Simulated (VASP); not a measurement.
# TiN in VASP: single point with LDA

Aim: the single point of TiN with LDA.

Everything below comes from runs of VASP 6.6.1. Logs are shortened: lines on timing, memory, paths and dates and some standing lists are left out, and cuts for length are marked.

## 1. The cell of the first run

The cell holds a slab with vacuum, 6 atoms: a = 2.997 Å, b = 2.997 Å, c = 16.117 Å, α = 90.00°, β = 90.00°, γ = 60.00°.

## 2. Single point, LDA

Contents of INCAR:

```
SYSTEM = TiN
PREC = Accurate
ENCUT = 520
EDIFF = 1E-6
ISMEAR = -1
SIGMA = 0.01
LREAL = .FALSE.
LASPH = .TRUE.
NELM = 120
ALGO = Normal
ISIF = 2
LWAVE = .FALSE.
LCHARG = .TRUE.
LDIPOL = .TRUE.
IDIPOL = 3
DIPOL = 0.5 0.5 0.500
GGA = CA
LELF = .TRUE.
LVHAR = .TRUE.
LVACPOTAV = .TRUE.
NBANDS = 34
GGA_COMPAT = .FALSE.
NELMDL = -8
```

Contents of KPOINTS:

```
Automatic mesh
0
G
  7 7 1
  0 0 0
```

Contents of POSCAR:

```
TiN
1.0
    2.9967185387      0.0000000000      0.0000000000
    1.4983592693      2.5952343825      0.0000000000
    0.0000000000      0.0000000000     16.1170261021
Ti N
3 3
Direct
    0.0000000000      0.0000000000      0.3102309302
    0.6666666667      0.6666666667      0.4620461860
    0.3333333333      0.3333333333      0.6138614419
    0.3333333333      0.3333333333      0.3861385581
    1.0000000000      0.0000000000      0.5379538140
    0.6666666667      0.6666666667      0.6897690698
```

Potentials or basis: VASP PAW LDA potentials, release 64 (Ti_sv, N).

Launch:

```bash
cat potpaw_LDA.64/Ti_sv/POTCAR potpaw_LDA.64/N/POTCAR > POTCAR
mpirun -np 1 vasp_std > vasp.out
```

OUTCAR:

```text
SYSTEM = TiN
   PREC = Accurate
   ENCUT = 520
   EDIFF = 1E-6
   ISMEAR = -1
   LREAL = .FALSE.
   LASPH = .TRUE.
   NELM = 120
   ISIF = 2
   GGA = CA
   NELMDL = -8

 ion  position               nearest neighbor table
   1  0.000  0.000  0.310-   4 2.12   4 2.12   4 2.12
   2  0.667  0.667  0.462-   4 2.12   4 2.12   4 2.12   5 2.12   5 2.12   5 2.12
   3  0.333  0.333  0.614-   5 2.12   6 2.12   6 2.12   5 2.12   5 2.12   6 2.12
   4  0.333  0.333  0.386-   1 2.12   2 2.12   2 2.12   1 2.12   1 2.12   2 2.12
   5  0.000  0.000  0.538-   3 2.12   3 2.12   3 2.12   2 2.12   2 2.12   2 2.12
   6  0.667  0.667  0.690-   3 2.12   3 2.12   3 2.12

  LATTYP: Found a hexagonal cell.
 ALAT       =     2.9967185387
 C/A-ratio  =     5.3782248463

  Lattice vectors:

 A1 = (  -1.4983592693,  -2.5952343825,   0.0000000000)
 A2 = (   2.9967185387,   0.0000000000,   0.0000000000)
 A3 = (   0.0000000000,   0.0000000000,  16.1170261021)

Analysis of symmetry for initial positions (statically):
=====================================================================
 Subroutine PRICEL returns:
 Original cell was already a primitive cell.

 Routine SETGRP: Setting up the symmetry group for a
 hexagonal supercell.

 Subroutine GETGRP returns: Found  6 space group operations
 (whereof  6 operations were pure point group operations)
 out of a pool of 24 trial point group operations.

The static configuration has the point symmetry C_3v.

Analysis of symmetry for dynamics (positions and initial velocities):
=====================================================================
 Subroutine PRICEL returns:
 Original cell was already a primitive cell.

 Routine SETGRP: Setting up the symmetry group for a
 hexagonal supercell.

 Subroutine GETGRP returns: Found  6 space group operations
 (whereof  6 operations were pure point group operations)
 out of a pool of 24 trial point group operations.

The dynamic configuration has the point symmetry C_3v.

 Subroutine INISYM returns: Found  6 space group operations
 (whereof  6 operations are pure point group operations),
 and found     1 'primitive' translations

----------------------------------------------------------------------------------------

                                     Primitive cell

  volume of cell :     125.3451

  direct lattice vectors                    reciprocal lattice vectors
     2.996718539  0.000000000  0.000000000     0.333698339 -0.192660826  0.000000000
     1.498359269  2.595234383  0.000000000     0.000000000  0.385321652  0.000000000
     0.000000000  0.000000000 16.117026102     0.000000000  0.000000000  0.062046186

  length of vectors
     2.996718539  2.996718539 16.117026102     0.385321652  0.385321652  0.062046186

  position of ions in fractional coordinates (direct lattice)
     0.000000000  0.000000000  0.310230930
     0.666666667  0.666666667  0.462046186
     0.333333333  0.333333333  0.613861442
     0.333333333  0.333333333  0.386138558
     0.000000000  0.000000000  0.537953814
     0.666666667  0.666666667  0.689769070

  ion indices of the primitive-cell ions
   primitive index   ion index
                 1           1
                 2           2
                 3           3
                 4           4
                 5           5
                 6           6

----------------------------------------------------------------------------------------

 KPOINTS: Automatic mesh

Automatic generation of k-mesh.
 Grid dimensions read from file:
 generate k-points for:    7    7    1

 Generating k-lattice:

  Cartesian coordinates                     Fractional coordinates (reciprocal lattice)
     0.047671191 -0.027522975  0.000000000     0.142857143 -0.000000000  0.000000000
     0.000000000  0.055045950  0.000000000     0.000000000  0.142857143  0.000000000
     0.000000000  0.000000000  0.062046186     0.000000000  0.000000000  1.000000000

  Length of vectors
     0.055045950  0.055045950  0.062046186

  Shift w.r.t. Gamma in fractional coordinates (k-lattice)
     0.000000000  0.000000000  0.000000000

 Subroutine IBZKPT returns following result:
 ===========================================

 Found      8 irreducible k-points:

 Following reciprocal coordinates:
            Coordinates               Weight
  0.000000  0.000000  0.000000      1.000000
  0.142857 -0.000000  0.000000      6.000000
  0.285714 -0.000000  0.000000      6.000000
  0.428571  0.000000  0.000000      6.000000
  0.285714  0.142857  0.000000      6.000000
  0.428571  0.142857  0.000000     12.000000
 -0.428571  0.142857  0.000000      6.000000
 -0.428571  0.285714  0.000000      6.000000
   k-points           NKPTS =      8   k-points in BZ     NKDIM =      8   number of bands    NBANDS=     34
   number of dos      NEDOS =    301   number of ions     NIONS =      6
   total plane-waves  NPLWV =  69120
   dimension x,y,z NGX =    24 NGY =   24 NGZ =  120
   dimension x,y,z NGXF=    48 NGYF=   48 NGZF=  240
   ions per type =               3   3
   NGX,Y,Z   is equivalent  to a cutoff of  13.31, 13.31, 12.38 a.u.
   NGXF,Y,Z  is equivalent  to a cutoff of  26.63, 26.63, 24.76 a.u.
 SYSTEM =  TiN
   PREC   = accura    normal or accurate (medium, high low for compatibility)
   ISTART =      0    job   : 0-new  1-cont  2-samecut
   ICHARG =      2    charge: 1-file 2-atom 10-const
   ISPIN  =      1    spin polarized calculation?
   LNONCOLLINEAR =      F non collinear calculations
   LSORBIT =      F    spin-orbit coupling
   LASPH  =      T    aspherical Exc in radial PAW
   ENCUT  =  520.0 eV  38.22 Ry    6.18 a.u.   5.57  5.57 29.97*2*pi/ulx,y,z
   NELM   =    120;   NELMIN=  2; NELMDL= -8     # of ELM steps
   EDIFF  = 0.1E-05   stopping-criterion for ELM
   LREAL  =      F    real-space projection
   EDIFFG = 0.1E-04   stopping-criterion for IOM
   NSW    =      0    number of steps for IOM
   IBRION =     -1    ionic relax: 0-MD 1-quasi-New 2-CG
   NFREE  =      0    steps in history (QN), initial steepest desc. (CG)
   ISIF   =      2    stress and relaxation
   ISYM   =      2    0-nonsym 1-usesym 2-fastsym
   POTIM  = 0.5000    time-step for ionic-motion
   TEBEG  =    0.0;   TEEND  =   0.0 temperature during run
   PSTRESS=    0.0 pullay stress
   NELECT =      51.0000    total number of electrons
   NUPDOWN=      -1.0000    fix difference up-down
   EMIN   =  10.00;   EMAX   =-10.00  energy-range for DOS
   EFERMI =   0.00;   METHOD = LEGACY
   ISMEAR =    -1;   SIGMA  =   0.01  broadening in eV -4-tet -1-fermi 0-gaus
   EFERMI_NEDOS =   21; number of points for ismear=-14 and -15
   IALGO  =     38    algorithm
   IMIX   =      4    mixing-type and parameters
     AMIX     =   0.40;   BMIX     =  1.00
     AMIX_MAG =   1.60;   BMIX_MAG =  1.00
  volume/ion in A,a.u.               =      20.89       140.98
  Fermi-wavevector in a.u.,A,eV,Ry     =   1.213098  2.292422 20.022412  1.471606
  Thomas-Fermi vector in A             =   2.348561
   LORBIT       =      0    0 simple, 1 ext, 2 COOP (PROOUT), +10 PAW based schemes
   GGA     = CA    functional components
   LHFCALC =     F    Hartree Fock is set to
   AEXX    =    0.0000 exact exchange contribution
   IVDW    =     0    specifies the selected vdW correction
   LEPSILON=     F    determine dielectric tensor
   LRPA    =     F    only Hartree local field effects (RPA)
 non-spin polarized calculation
  energy-cutoff  :      520.00
  volume of cell :      125.35
 maximum number of plane-waves:      3415
 NGX is ok and might be reduce to    24

 dipolmoment           0.000000      0.000000     -0.141447 electrons x Angstroem

 number of electron      51.0000011 magnetization

 dipolmoment           0.000000      0.000000      0.160166 electrons x Angstroem

 Free energy of the ion-electron system (eV)
  ---------------------------------------------------
  ext. energy  EPLUGINS =         0.00000000
  ---------------------------------------------------
  free energy    TOTEN  =       -59.41656847 eV

  energy without entropy =      -59.41445539  energy(sigma->0) =      -59.41551193

 E-fermi :   1.2177     XC(G=0):  -7.4799

 val. band max:        1.1941692073   @ k =  -0.4286   0.2857   0.0000
 cond. band min:       1.2375741830   @ k =   0.1429  -0.0000   0.0000
 fundamental gap:      0.0434049757
 Fermi energy:         1.2176556277

 k-point     1 :       0.0000    0.0000    0.0000
  band No.  band energies     occupation
      1     -55.6301      2.00000
      2     -55.2793      2.00000
      3     -54.6545      2.00000
      4     -32.4640      2.00000
      5     -32.0664      2.00000
      6     -32.0664      2.00000
[... 26 lines left out ...]
     33       3.1872      0.00000
     34       3.4590      0.00000

 k-point     2 :       0.1429   -0.0000    0.0000
  band No.  band energies     occupation
      1     -55.6167      2.00000
      2     -55.2678      2.00000
      3     -54.6420      2.00000
      4     -32.4337      2.00000
      5     -32.1765      2.00000
      6     -32.0877      2.00000
[... 26 lines left out ...]
     33       3.4044      0.00000
     34       3.8502      0.00000

 k-point     3 :       0.2857   -0.0000    0.0000
  band No.  band energies     occupation
      1     -55.5866      2.00000
      2     -55.2417      2.00000
      3     -54.6138      2.00000
      4     -32.4032      2.00000
      5     -32.3556      2.00000
      6     -32.1352      2.00000
[... 26 lines left out ...]
     33       3.5891      0.00000
     34       4.4133      0.00000
[... 112 lines left out ...]
 k-point     7 :      -0.4286    0.1429    0.0000
  band No.  band energies     occupation
      1     -55.5555      2.00000
      2     -55.2149      2.00000
      3     -54.5846      2.00000
      4     -32.5547      2.00000
      5     -32.2928      2.00000
      6     -32.2447      2.00000
[... 26 lines left out ...]
     33       4.4277      0.00000
     34       4.5665      0.00000

 k-point     8 :      -0.4286    0.2857    0.0000
  band No.  band energies     occupation
      1     -55.5525      2.00000
      2     -55.2123      2.00000
      3     -54.5818      2.00000
      4     -32.4835      2.00000
      5     -32.3480      2.00000
      6     -32.2771      2.00000
[... 26 lines left out ...]
     33       4.3466      0.00000
     34       4.6256      0.00000

------------------------ aborting loop because EDIFF is reached ----------------------------------------

  FORCE on cell =-STRESS in cart. coord.  units (eV):
  Direction    XX          YY          ZZ          XY          YZ          ZX
  --------------------------------------------------------------------------------------
  -------------------------------------------------------------------------------------
  Total       -7.0640196     -7.0640196     -8.8370357      0.0000000     -0.0000000      0.0000000
  in kB      -90.2931968    -90.2931968   -112.9561132      0.0000000     -0.0000000      0.0000000
  external PRESSURE =     -97.8475023 kB  Pullay stress =       0.0000000 kB

 VOLUME and BASIS-vectors are now :
 -----------------------------------------------------------------------------
  energy-cutoff  :      520.00
  volume of cell :      125.35
      direct lattice vectors                 reciprocal lattice vectors
     2.996718539  0.000000000  0.000000000     0.333698339 -0.192660826  0.000000000
     1.498359269  2.595234383  0.000000000     0.000000000  0.385321652  0.000000000
     0.000000000  0.000000000 16.117026102     0.000000000  0.000000000  0.062046186

 POSITION                                       TOTAL-FORCE (eV/Angst)
 -----------------------------------------------------------------------------------
      0.00000      0.00000      5.00000         0.000000      0.000000      1.849493
      2.99672      1.73016      7.44681        -0.000000     -0.000000     -0.800186
      1.49836      0.86508      9.89362         0.000000      0.000000      5.350527
      1.49836      0.86508      6.22341        -0.000000     -0.000000     -0.781497
      0.00000      0.00000      8.67022         0.000000      0.000000     -0.937309
      2.99672      1.73016     11.11703         0.000000      0.000000     -4.681028
 -----------------------------------------------------------------------------------
    total drift:                                0.000000      0.000000      0.000363

  FREE ENERGIE OF THE ION-ELECTRON SYSTEM (eV)
  ---------------------------------------------------
  free  energy   TOTEN  =       -59.4165684720 eV

  energy  without entropy=      -59.4144553948  energy(sigma->0) =      -59.41551193

 vacuum level on the upper side and lower side of the slab         9.663         5.902
```

Run time: 68 s. Hardware: 1 thread of Intel Xeon (Emerald Rapids), shared host; peak memory 0.21 GiB.

Results:

```yaml
Free_energy: -59.4166 eV
Largest_force: 5.351 eV/Å
Band_gap_on_the_k_mesh: zero (an odd number of electrons rules out a gap without spin polarisation)
```

Forces in eV/Å, atoms in the order of the input:
```
Ti   0.000  0.000  1.849
Ti   0.000  0.000 -0.800
Ti   0.000  0.000  5.351
N    0.000  0.000 -0.781
N    0.000  0.000 -0.937
N    0.000  0.000 -4.681
```

Levels at points of the mesh, in eV from the Fermi level:
```
           k point  band 23  band 24  band 25  band 26  band 27  band 28
(0.00, 0.00, 0.00)    -0.55    -0.31    -0.31     0.30     0.35     0.35
```

Caveat: an odd number of electrons without spin polarisation forces a metal; a magnetic or distorted state may lie lower.

The gap in the log of VASP goes by the Fermi energy; the results here count the filled bands.